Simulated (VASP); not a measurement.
# GaAs (Imm2) in VASP: further runs

Runs on GaAs. Level: PBEsol. Tasks: single point.

All numbers are computed with VASP 6.6.1; they aren't measurements. Logs are shortened: lines on timing, memory, paths and dates and some standing lists are left out, and cuts for length are marked.

## 1. The cell of the first run

The structure is orthorhombic, space group Imm2 (No. 44). Conventional cell: a = 3.962 Å, b = 4.006 Å, c = 5.677 Å, α = 90.00°, β = 90.00°, γ = 90.00°. Ga (site symmetry mm2) has 4 As at 2.44 to 2.45 Å within 3.2 Å. As (site symmetry mm2) has 4 Ga at 2.44 to 2.45 Å within 3.2 Å.

## 2. Single point, PBEsol (strained cell)

INCAR

```
PREC = Accurate
ENCUT = 500
EDIFF = 1E-6
ISMEAR = 0
SIGMA = 0.02
LREAL = False
LASPH = True
NELM = 120
ALGO = Normal
ISIF = 2
LWAVE = False
LCHARG = True
GGA = PS
LELF = True
LVHAR = True
NBANDS = 16
GGA_COMPAT = False
```

KPOINTS

```
regular mesh
0
Gamma
  10 10 10
```

POSCAR

```
GaAs
1.0
   -0.0156910111      2.8171078372      2.8386352024
    2.8171078372     -0.0156910111      2.8386352024
    2.8014168261      2.8014168261      0.0000000000
Ga As
1 1
Direct
   -0.0007808630     -0.0007808630      0.0007808630
    0.2507808630      0.2507808630      0.2492191370
```

Potentials or basis: VASP PAW PBE potentials, release 64 (Ga_d, As).

The run is started by

```sh
$ cat potpaw_PBE.64/Ga_d/POTCAR potpaw_PBE.64/As/POTCAR > POTCAR
$ mpirun -np 1 vasp_std > vasp.out
```

OUTCAR:

```text
PREC = Accurate
   ENCUT = 500
   EDIFF = 1E-6
   ISMEAR = 0
   LREAL = False
   LASPH = True
   NELM = 120
   ISIF = 2
   GGA = PS

 ion  position               nearest neighbor table
   1  0.999  0.999  0.001-   2 2.44   2 2.44   2 2.45   2 2.45
   2  0.251  0.251  0.249-   1 2.44   1 2.44   1 2.45   1 2.45

  LATTYP: Found a body centered orthorhombic cell.
 ALAT       =     3.9618016693
 B/A-ratio  =     1.0112021967
 C/A-ratio  =     1.4330021739

  Lattice vectors:

 A1 = (   0.0156910111,  -2.8171078372,  -2.8386352024)
 A2 = (  -0.0156910111,   2.8171078372,  -2.8386352024)
 A3 = (   2.8171078372,  -0.0156910111,   2.8386352024)

Analysis of symmetry for initial positions (statically):
=====================================================================
 Subroutine PRICEL returns:
 Original cell was already a primitive cell.

 Routine SETGRP: Setting up the symmetry group for a
 body centered orthorhombic supercell.

 Subroutine GETGRP returns: Found  4 space group operations
 (whereof  4 operations were pure point group operations)
 out of a pool of  8 trial point group operations.

The static configuration has the point symmetry C_2v.

Analysis of symmetry for dynamics (positions and initial velocities):
=====================================================================
 Subroutine PRICEL returns:
 Original cell was already a primitive cell.

 Routine SETGRP: Setting up the symmetry group for a
 body centered orthorhombic supercell.

 Subroutine GETGRP returns: Found  4 space group operations
 (whereof  4 operations were pure point group operations)
 out of a pool of  8 trial point group operations.

The dynamic configuration has the point symmetry C_2v.

 Subroutine INISYM returns: Found  4 space group operations
 (whereof  4 operations are pure point group operations),
 and found     1 'primitive' translations

----------------------------------------------------------------------------------------

                                     Primitive cell

  volume of cell :      45.0540

  direct lattice vectors                    reciprocal lattice vectors
    -0.015691011  2.817107837  2.838635202    -0.176503884  0.176503884  0.176140985
     2.817107837 -0.015691011  2.838635202     0.176503884 -0.176503884  0.176140985
     2.801416826  2.801416826  0.000000000     0.178481115  0.178481115 -0.176140985

  length of vectors
     3.999274007  3.999274007  3.961801669     0.305504319  0.305504319  0.307793216

  position of ions in fractional coordinates (direct lattice)
     0.999219137  0.999219137  0.000780863
     0.250780863  0.250780863  0.249219137

  ion indices of the primitive-cell ions
   primitive index   ion index
                 1           1
                 2           2

----------------------------------------------------------------------------------------

 KPOINTS: regular mesh

Automatic generation of k-mesh.
 Grid dimensions read from file:
 generate k-points for:   10   10   10

 Generating k-lattice:

  Cartesian coordinates                     Fractional coordinates (reciprocal lattice)
    -0.017650388  0.017650388  0.017614098     0.100000000  0.000000000  0.000000000
     0.017650388 -0.017650388  0.017614098     0.000000000  0.100000000  0.000000000
     0.017848112  0.017848112 -0.017614098    -0.000000000 -0.000000000  0.100000000

  Length of vectors
     0.030550432  0.030550432  0.030779322

  Shift w.r.t. Gamma in fractional coordinates (k-lattice)
     0.000000000  0.000000000  0.000000000

 Subroutine IBZKPT returns following result:
 ===========================================

 Found    171 irreducible k-points:

 Following reciprocal coordinates:
            Coordinates               Weight
  0.000000  0.000000  0.000000      1.000000
  0.100000 -0.000000  0.000000      4.000000
  0.200000 -0.000000  0.000000      4.000000
  0.300000  0.000000  0.000000      4.000000
  0.400000  0.000000  0.000000      4.000000
  0.500000  0.000000  0.000000      2.000000
[... 16 lines left out ...]
  0.300000  0.300000  0.000000      2.000000
  0.400000  0.300000  0.000000      4.000000
 [... further k-points ...]
   k-points           NKPTS =    171   k-points in BZ     NKDIM =    171   number of bands    NBANDS=     16
   number of dos      NEDOS =    301   number of ions     NIONS =      2
   total plane-waves  NPLWV =  27000
   dimension x,y,z NGX =    30 NGY =   30 NGZ =   30
   dimension x,y,z NGXF=    60 NGYF=   60 NGZF=   60
   ions per type =               1   1
   NGX,Y,Z   is equivalent  to a cutoff of  12.47, 12.47, 12.59 a.u.
   NGXF,Y,Z  is equivalent  to a cutoff of  24.94, 24.94, 25.18 a.u.
 SYSTEM =  unknown system
   PREC   = accura    normal or accurate (medium, high low for compatibility)
   ISTART =      0    job   : 0-new  1-cont  2-samecut
   ICHARG =      2    charge: 1-file 2-atom 10-const
   ISPIN  =      1    spin polarized calculation?
   LNONCOLLINEAR =      F non collinear calculations
   LSORBIT =      F    spin-orbit coupling
   LASPH  =      T    aspherical Exc in radial PAW
   ENCUT  =  500.0 eV  36.75 Ry    6.06 a.u.   7.29  7.29  7.22*2*pi/ulx,y,z
   NELM   =    120;   NELMIN=  2; NELMDL= -5     # of ELM steps
   EDIFF  = 0.1E-05   stopping-criterion for ELM
   LREAL  =      F    real-space projection
   EDIFFG = 0.1E-04   stopping-criterion for IOM
   NSW    =      0    number of steps for IOM
   IBRION =     -1    ionic relax: 0-MD 1-quasi-New 2-CG
   NFREE  =      0    steps in history (QN), initial steepest desc. (CG)
   ISIF   =      2    stress and relaxation
   ISYM   =      2    0-nonsym 1-usesym 2-fastsym
   POTIM  = 0.5000    time-step for ionic-motion
   TEBEG  =    0.0;   TEEND  =   0.0 temperature during run
   PSTRESS=    0.0 pullay stress
   NELECT =      18.0000    total number of electrons
   NUPDOWN=      -1.0000    fix difference up-down
   EMIN   =  10.00;   EMAX   =-10.00  energy-range for DOS
   EFERMI =   0.00;   METHOD = LEGACY
   ISMEAR =     0;   SIGMA  =   0.02  broadening in eV -4-tet -1-fermi 0-gaus
   EFERMI_NEDOS =   21; number of points for ismear=-14 and -15
   IALGO  =     38    algorithm
   IMIX   =      4    mixing-type and parameters
     AMIX     =   0.40;   BMIX     =  1.00
     AMIX_MAG =   1.60;   BMIX_MAG =  1.00
  volume/ion in A,a.u.               =      22.53       152.02
  Fermi-wavevector in a.u.,A,eV,Ry     =   1.205743  2.278523 19.780361  1.453816
  Thomas-Fermi vector in A             =   2.341430
   LORBIT       =      0    0 simple, 1 ext, 2 COOP (PROOUT), +10 PAW based schemes
   GGA     = PS    functional components
   LHFCALC =     F    Hartree Fock is set to
   AEXX    =    0.0000 exact exchange contribution
   IVDW    =     0    specifies the selected vdW correction
   LEPSILON=     F    determine dielectric tensor
   LRPA    =     F    only Hartree local field effects (RPA)
 non-spin polarized calculation
 Gauss-broadening in eV      SIGMA  =   0.02
  energy-cutoff  :      500.00
  volume of cell :       45.05
 maximum number of plane-waves:      1162
 NGX is ok and might be reduce to    30
   NGX = 15   NGY = 15   NGZ = 15

 number of electron      17.9999998 magnetization

 Free energy of the ion-electron system (eV)
  ---------------------------------------------------
  ext. energy  EPLUGINS =         0.00000000
  ---------------------------------------------------
  free energy    TOTEN  =        -9.08956449 eV

  energy without entropy =       -9.08956449  energy(sigma->0) =       -9.08956449

 E-fermi :   3.9674     XC(G=0):  -9.7856

 val. band max:        3.8903856353   @ k =   0.0000   0.0000   0.0000
 cond. band min:       4.3041512814   @ k =   0.0000   0.0000   0.0000
 fundamental gap:      0.4137656461
 Fermi energy:         3.9673680288

 k-point     1 :       0.0000    0.0000    0.0000
  band No.  band energies     occupation
      1     -10.9505      2.00000
      2     -10.9487      2.00000
      3     -10.9486      2.00000
      4     -10.8691      2.00000
      5     -10.8680      2.00000
      6      -8.9422      2.00000
[... 8 lines left out ...]
     15      13.8699      0.00000
     16      14.0229      0.00000

 k-point     2 :       0.1000   -0.0000    0.0000
  band No.  band energies     occupation
      1     -10.9585      2.00000
      2     -10.9474      2.00000
      3     -10.9463      2.00000
      4     -10.8692      2.00000
      5     -10.8682      2.00000
      6      -8.8246      2.00000
[... 8 lines left out ...]
     15      13.1746      0.00000
     16      13.3258      0.00000

 k-point     3 :       0.2000   -0.0000    0.0000
  band No.  band energies     occupation
      1     -10.9805      2.00000
      2     -10.9417      2.00000
      3     -10.9406      2.00000
      4     -10.8691      2.00000
      5     -10.8681      2.00000
      6      -8.4870      2.00000
[... 8 lines left out ...]
     15      12.7467      0.00000
     16      12.8231      0.00000

 k-point     4 :       0.3000    0.0000    0.0000
  band No.  band energies     occupation
      1     -11.0052      2.00000
      2     -10.9355      2.00000
      3     -10.9345      2.00000
      4     -10.8681      2.00000
      5     -10.8671      2.00000
      6      -7.9816      2.00000
[... 8 lines left out ...]
     15      13.0629      0.00000
     16      13.1866      0.00000
[... 324 lines left out ...]
 k-point    22 :      -0.2000    0.2000    0.0000
  band No.  band energies     occupation
      1     -11.0118      2.00000
      2     -10.9312      2.00000
      3     -10.9303      2.00000
      4     -10.8720      2.00000
      5     -10.8664      2.00000
      6      -7.8080      2.00000
[... 8 lines left out ...]
     15      14.2693      0.00000
     16      15.0106      0.00000

 k-point    23 :       0.3000    0.3000    0.0000
  band No.  band energies     occupation
      1     -11.0315      2.00000
      2     -10.9171      2.00000
      3     -10.9160      2.00000
      4     -10.8838      2.00000
      5     -10.8608      2.00000
      6      -7.6444      2.00000
[... 8 lines left out ...]
     15      15.4460      0.00000
     16      16.1242      0.00000

 k-point    24 :       0.4000    0.3000    0.0000
  band No.  band energies     occupation
      1     -11.0437      2.00000
      2     -10.9115      2.00000
      3     -10.9112      2.00000
      4     -10.8858      2.00000
      5     -10.8596      2.00000
      6      -7.2036      2.00000
[... 8 lines left out ...]
     15      16.1319      0.00000
     16      16.5389      0.00000

 [... further k-points ...]

------------------------ aborting loop because EDIFF is reached ----------------------------------------

  FORCE on cell =-STRESS in cart. coord.  units (eV):
  Direction    XX          YY          ZZ          XY          YZ          ZX
  --------------------------------------------------------------------------------------
  -------------------------------------------------------------------------------------
  Total        0.1995053      0.1995053      0.0662790      0.1756052      0.0000000      0.0000000
  in kB        7.0946650      7.0946650      2.3569659      6.2447480      0.0000000      0.0000000
  external PRESSURE =       5.5154320 kB  Pullay stress =       0.0000000 kB

 VOLUME and BASIS-vectors are now :
 -----------------------------------------------------------------------------
  energy-cutoff  :      500.00
  volume of cell :       45.05
      direct lattice vectors                 reciprocal lattice vectors
    -0.015691011  2.817107837  2.838635202    -0.176503884  0.176503884  0.176140985
     2.817107837 -0.015691011  2.838635202     0.176503884 -0.176503884  0.176140985
     2.801416826  2.801416826  0.000000000     0.178481115  0.178481115 -0.176140985

 POSITION                                       TOTAL-FORCE (eV/Angst)
 -----------------------------------------------------------------------------------
      2.80142      2.80142      5.67284        -0.000000     -0.000000     -0.000311
      1.40071      1.40071      1.42375         0.000000      0.000000      0.000311
 -----------------------------------------------------------------------------------
    total drift:                                0.000001      0.000001     -0.000173

  FREE ENERGIE OF THE ION-ELECTRON SYSTEM (eV)
  ---------------------------------------------------
  free  energy   TOTEN  =        -9.0895644922 eV

  energy  without entropy=       -9.0895644922  energy(sigma->0) =       -9.08956449
```

It took 3 min on 1 thread of Intel Xeon 8259CL, shared host; peak memory 0.26 GiB.

Results:

```yaml
Free_energy: -9.0896 eV
Pressure: 0.6 GPa
Band_gap_on_the_k_mesh: 0.41 eV
```

Caveat: the cell differs from its parent crystal (strained cell); semilocal functionals underestimate gaps, and a narrow one can read as zero; the PAW data sets were made with another functional, which shifts forces and pressure a little. A k mesh can miss the band edges.

## 3. Single point, PBEsol (strained cell)

INCAR

```
SYSTEM = GaAs
PREC = Accurate ; ENCUT = 500
EDIFF = 1E-6 ; ISMEAR = 0
SIGMA = 0.02 ; LREAL = .False.
LASPH = .True. ; NELM = 120
ALGO = Normal ; ISIF = 2
LWAVE = .False. ; LCHARG = .False.
GGA = PS ; NBANDS = 16
GGA_COMPAT = .False.
```

KPOINTS

```
Automatic mesh
0
Gamma
  10 10 10
  0 0 0
```

POSCAR

```
GaAs
1.0
   -0.0148812015      2.8162980277      2.8415542819
    2.8162980277     -0.0148812015      2.8415542819
    2.8014168261      2.8014168261      0.0000000000
Ga As
1 1
Direct
   -0.0007480575     -0.0007480575      0.0007480575
    0.2507480575      0.2507480575      0.2492519425
```

Potentials or basis: VASP PAW PBE potentials, release 64 (Ga_d, As).

The run is started by

```sh
$ cat potpaw_PBE.64/Ga_d/POTCAR potpaw_PBE.64/As/POTCAR > POTCAR
$ mpirun -np 1 vasp_std > vasp.out
```

Wall time 2.7 min (1 thread of Intel Xeon 8259CL, shared host); peak memory 0.26 GiB.

Results (log left out):

```
Free energy            : -9.0896 eV
Pressure               : 0.5 GPa
Band gap on the k mesh : 0.41 eV
```

Stress tensor (GPa, compression positive):
```
0.70 0.59 0.00
0.59 0.70 0.00
0.00 0.00 0.15
```

Levels at points of the mesh, in eV from the valence-band top:
| k point | band 7 | band 8 | band 9 | band 10 | band 11 | band 12 |
| --- | --- | --- | --- | --- | --- | --- |
| (0.00, 0.00, 0.00) | -0.10 | -0.09 | 0.00 | 0.41 | 3.57 | 3.65 |
| (0.50, 0.00, 0.00) | -6.77 | -1.24 | -1.13 | 0.92 | 4.51 | 4.60 |
| (0.50, 0.50, 0.00) | -6.96 | -2.79 | -2.66 | 1.30 | 1.59 | 10.06 |
| (0.00, 0.00, 0.50) | -6.74 | -1.26 | -1.22 | 0.82 | 4.48 | 4.52 |
| (0.50, 0.00, 0.50) | -6.90 | -2.79 | -2.78 | 1.27 | 1.48 | 10.05 |

Caveat: the cell differs from its parent crystal (strained cell); semilocal functionals underestimate gaps, and a narrow one can read as zero; the PAW data sets were made with another functional, which shifts forces and pressure a little.

## 4. Single point, PBEsol (strained cell)

INCAR

```
  PREC = Accurate
  ENCUT = 500
  EDIFF = 1E-6
  ISMEAR = 0
  SIGMA = 0.02
  LREAL = False
  LASPH = True
  NELM = 120
  ALGO = Normal
  ISIF = 2
  LWAVE = False
  LCHARG = False
  GGA = PS
  NBANDS = 16
  GGA_COMPAT = False
```

KPOINTS

```
Automatic mesh
0
Gamma
  10 10 10
```

POSCAR

```
GaAs
1.0
   -0.0144630447      2.8158798708      2.8421878055
    2.8158798708     -0.0144630447      2.8421878055
    2.8014168261      2.8014168261      0.0000000000
Ga As
1 1
Direct
   -0.0007245173     -0.0007245173      0.0007245173
    0.2507245173      0.2507245173      0.2492754827
```

Potentials or basis: VASP PAW PBE potentials, release 64 (Ga_d, As).

The run is started by

```sh
$ cat potpaw_PBE.64/Ga_d/POTCAR potpaw_PBE.64/As/POTCAR > POTCAR
$ mpirun -np 1 vasp_std > vasp.out
```

OUTCAR:

```text
PREC = Accurate
   ENCUT = 500
   EDIFF = 1E-6
   ISMEAR = 0
   LREAL = False
   LASPH = True
   NELM = 120
   ISIF = 2
   GGA = PS

 ion  position               nearest neighbor table
   1  0.999  0.999  0.001-   2 2.44   2 2.44   2 2.45   2 2.45
   2  0.251  0.251  0.249-   1 2.44   1 2.44   1 2.45   1 2.45

  LATTYP: Found a body centered orthorhombic cell.
 ALAT       =     3.9618016693
 B/A-ratio  =     1.0103255214
 C/A-ratio  =     1.4347956020

  Lattice vectors:

 A1 = (   0.0144630447,  -2.8158798708,  -2.8421878055)
 A2 = (  -0.0144630447,   2.8158798708,  -2.8421878055)
 A3 = (   2.8158798708,  -0.0144630447,   2.8421878055)

Analysis of symmetry for initial positions (statically):
=====================================================================
 Subroutine PRICEL returns:
 Original cell was already a primitive cell.

 Routine SETGRP: Setting up the symmetry group for a
 body centered orthorhombic supercell.

 Subroutine GETGRP returns: Found  4 space group operations
 (whereof  4 operations were pure point group operations)
 out of a pool of  8 trial point group operations.

The static configuration has the point symmetry C_2v.
[... 161 lines left out ...]

 E-fermi :   3.9724     XC(G=0):  -9.7839

 val. band max:        3.8868678607   @ k =   0.0000   0.0000   0.0000
 cond. band min:       4.2977643705   @ k =   0.0000   0.0000   0.0000
 fundamental gap:      0.4108965097
 Fermi energy:         3.9724294079

 k-point     1 :       0.0000    0.0000    0.0000
  band No.  band energies     occupation
      1     -10.9537      2.00000
      2     -10.9514      2.00000
      3     -10.9514      2.00000
      4     -10.8722      2.00000
      5     -10.8709      2.00000
      6      -8.9430      2.00000
[... 433 lines left out ...]
      3     -10.9140      2.00000
      4     -10.8885      2.00000
      5     -10.8628      2.00000
      6      -7.2081      2.00000
[... 8 lines left out ...]
     15      16.1316      0.00000
     16      16.5243      0.00000

 [... further k-points ...]

------------------------ aborting loop because EDIFF is reached ----------------------------------------

  FORCE on cell =-STRESS in cart. coord.  units (eV):
  Direction    XX          YY          ZZ          XY          YZ          ZX
  --------------------------------------------------------------------------------------
  -------------------------------------------------------------------------------------
  Total        0.2012479      0.2012479      0.0386535      0.1616765      0.0000000      0.0000000
  in kB        7.1538904      7.1538904      1.3740420      5.7472204      0.0000000      0.0000000
  external PRESSURE =       5.2272743 kB  Pullay stress =       0.0000000 kB

 VOLUME and BASIS-vectors are now :
 -----------------------------------------------------------------------------
  energy-cutoff  :      500.00
  volume of cell :       45.07
      direct lattice vectors                 reciprocal lattice vectors
    -0.014463045  2.815879871  2.842187806    -0.176657039  0.176657039  0.175920817
     2.815879871 -0.014463045  2.842187806     0.176657039 -0.176657039  0.175920817
     2.801416826  2.801416826  0.000000000     0.178481115  0.178481115 -0.175920817

 POSITION                                       TOTAL-FORCE (eV/Angst)
 -----------------------------------------------------------------------------------
      2.80142      2.80142      5.68026        -0.000000     -0.000000      0.000419
      1.40071      1.40071      1.42521         0.000000      0.000000     -0.000419
 -----------------------------------------------------------------------------------
    total drift:                                0.000001      0.000001     -0.000198

  FREE ENERGIE OF THE ION-ELECTRON SYSTEM (eV)
  ---------------------------------------------------
  free  energy   TOTEN  =        -9.0896035369 eV

  energy  without entropy=       -9.0896035369  energy(sigma->0) =       -9.08960354
```

Wall time 2.6 min (1 thread of Intel Xeon 8259CL, shared host); peak memory 0.26 GiB.

Results:

```
Free energy            : -9.0896 eV
Pressure               : 0.5 GPa
Band gap on the k mesh : 0.41 eV
```

Levels at points of the mesh, in eV from the valence-band top:
```csv
k point,band 6,band 7,band 8,band 9,band 10,band 11,band 12,band 13
"(0.00, 0.00, 0.00)",-12.83,-0.10,-0.08,0.00,0.41,3.57,3.65,3.68
"(0.50, 0.00, 0.00)",-11.06,-6.76,-1.24,-1.13,0.92,4.51,4.60,7.55
"(0.50, 0.50, 0.00)",-10.32,-6.96,-2.79,-2.66,1.30,1.59,10.06,10.11
"(0.00, 0.00, 0.50)",-11.02,-6.74,-1.26,-1.22,0.83,4.48,4.52,7.49
"(0.50, 0.00, 0.50)",-10.29,-6.90,-2.79,-2.78,1.27,1.48,10.05,10.10
```

Caveat: the cell differs from its parent crystal (strained cell); semilocal functionals underestimate gaps, and a narrow one can read as zero; the PAW data sets were made with another functional, which shifts forces and pressure a little.

(Part 1 of 2 ends here.)
